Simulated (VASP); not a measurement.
Here is a VASP 6.6.1 calculation.

Contents of INCAR:

```
ALGO = Normal ; DIPOL = 0.5 0.5 0.500
EDIFF = 1E-6 ; ENCUT = 400
GGA = PE ; GGA_COMPAT = False
IDIPOL = 3 ; ISIF = 2
ISMEAR = 0 ; IVDW = 12
LASPH = True ; LCHARG = False
LDIPOL = True ; LREAL = False
LWAVE = False ; NBANDS = 20
NELM = 120 ; NELMDL = -8
PREC = Accurate ; SIGMA = 0.02
```

Contents of KPOINTS:

```
k-points
0
Gamma
  12 12 1
```

File POSCAR:

```
MoS2
1.0
    3.1847944550      0.0000000000      0.0000000000
    1.5923972280      2.7581129040      0.0000000000
    0.0000000000      0.0000000000     26.2508795860
S Mo
2 1
Direct
    0.6666666667      0.6666666667      0.4404698082
    0.6666666667      0.6666666667      0.5595301918
    0.3333333333      0.3333333333      0.5000006507
```

Potentials or basis: VASP PAW PBE potentials, release 64 (S, Mo_sv).

Launch:

```sh
$ cat potpaw_PBE.64/S/POTCAR potpaw_PBE.64/Mo_sv/POTCAR > POTCAR
$ mpirun -np 1 vasp_std > vasp.out
```

(1) What does it give for the largest force?

(2) Predict the band gap on the k mesh.

Answers

(1) 0.111 eV/Å.

(2) 1.67 eV (least direct gap 1.68 eV).

The PBE+D3(BJ) single point behind this (3 atoms in its input) took 83 s (wall time) on one MPI rank of Intel Xeon 8481C. The host was shared with other jobs, which can slow a run.
